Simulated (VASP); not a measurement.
# MnAs: single point with r2SCAN

MnAs:

```
Mn As
1.0
     3.74813    0.00000    0.00000
    -1.87406    3.24597    0.00000
     0.00000    0.00000    5.71626
Mn As
2 2
Cartesian
  0.0000 0.0000 0.0000
  0.0000 0.0000 2.8581
  0.0000 2.1640 1.4291
  1.8741 1.0820 4.2872
```

| Quantity | Value |
| --- | --- |
| Program | VASP 6.6.1 |
| Task | single point |
| Functional | r2SCAN |
| Potentials or basis | VASP PAW PBE potentials, release 64 (Mn_pv, As) |
| Cutoff | 520 eV |
| k mesh | 12 × 12 × 8 |
| Occupations | gaussian, width 0.05 eV |
| Spin | no spin polarisation |

| Quantity | Value |
| --- | --- |
| Pressure | -23.2 GPa |
| Band gap on the k mesh | zero (bands 18 and 19 overlap by 0.20 eV) |

Stress tensor (GPa, compression positive):
```
-22.84   0.00   0.00
  0.00 -22.84   0.00
  0.00   0.00 -23.85
```

Levels at points of the mesh, in eV from the Fermi level:
```tsv
k point	band 16	band 17	band 18	band 19	band 20	band 21
(0.00, 0.00, 0.00)	-0.60	0.10	0.10	0.82	0.82	1.45
(0.50, 0.00, 0.00)	-0.24	-0.20	-0.13	0.03	0.07	0.39
(0.00, 0.00, 0.50)	-0.66	-0.66	-0.66	0.25	0.25	2.98
(0.50, 0.00, 0.50)	-0.81	-0.07	-0.07	0.09	0.09	1.64
```

Wall time 7 min on 1 thread of AMD EPYC 7R13 Processor (Zen 3), with other jobs on the host, peak memory 0.27 GiB.

Caveat: the cell stands under tension; the PAW data sets were made with another functional, which shifts forces and pressure a little; the run has no spin polarisation. Spin polarisation is off, so any magnetic state and its effect on volume and gap are missing.
